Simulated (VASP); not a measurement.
Input of a VASP 6.6.1 run:

File INCAR:

```
SYSTEM = Fe
PREC     = Accurate       ! precision mode
ENCUT    = 520            ! plane-wave cutoff, eV
EDIFF    = 1E-7           ! SCF threshold, eV
ISMEAR   = 0              ! smearing method
SIGMA    = 0.15           ! smearing width, eV
LREAL    = .False.        ! projectors in reciprocal space
LASPH    = .True.         ! aspherical terms in the spheres
NELM     = 150            ! most SCF steps
ALGO     = Normal         ! electronic algorithm
ISIF     = 2              ! what is computed and relaxed
LWAVE    = .False.        ! write WAVECAR
LCHARG   = .True.         ! write CHGCAR
ISPIN    = 2              ! spin polarisation
MAGMOM   = 2.64           ! initial moments
LORBIT   = 11             ! projections on sites
LMAXMIX  = 4              ! l up to which the mixer works
GGA      = PS             ! functional
LELF     = .True.         ! ELF
LVHAR    = .True.       
NBANDS   = 14             ! bands
```

KPOINTS

```
Automatic mesh
0
Gamma
  24 24 24
  0 0 0
```

Contents of POSCAR:

```
Fe
1.0
   -1.3238800000      1.3238800000      1.3814400000
    1.3238800000     -1.3238800000      1.3814400000
    1.3238800000      1.3238800000     -1.3814400000
Fe
1
Direct
    0.0000000000      0.0000000000      0.0000000000
```

Potentials or basis: VASP PAW PBE potentials, release 64 (Fe).

Launch:

```console
$ cat potpaw_PBE.64/Fe/POTCAR > POTCAR
$ mpirun -np 1 vasp_std > vasp.out
```

Question: Predict the pressure.

Answer: 32.2 GPa.

Question: Predict the site moments.

Answer: Fe +1.88 μB.

Stress tensor (GPa, compression positive):
```
34.71  0.00  0.00
 0.00 34.71  0.00
 0.00  0.00 27.07
```

Caveat: the cell differs from its parent crystal (strain -0.080 along x and y, -0.040 along z); the stress differs along the axes, from 27 to 35 GPa; the PAW data sets were made with another functional, which shifts forces and pressure a little.

Timing: the PBEsol single point behind this took 3.9 min of wall time on one MPI rank of Intel Xeon Platinum 8259CL (Skylake/Cascade Lake). The host was shared with other jobs, which can slow a run.
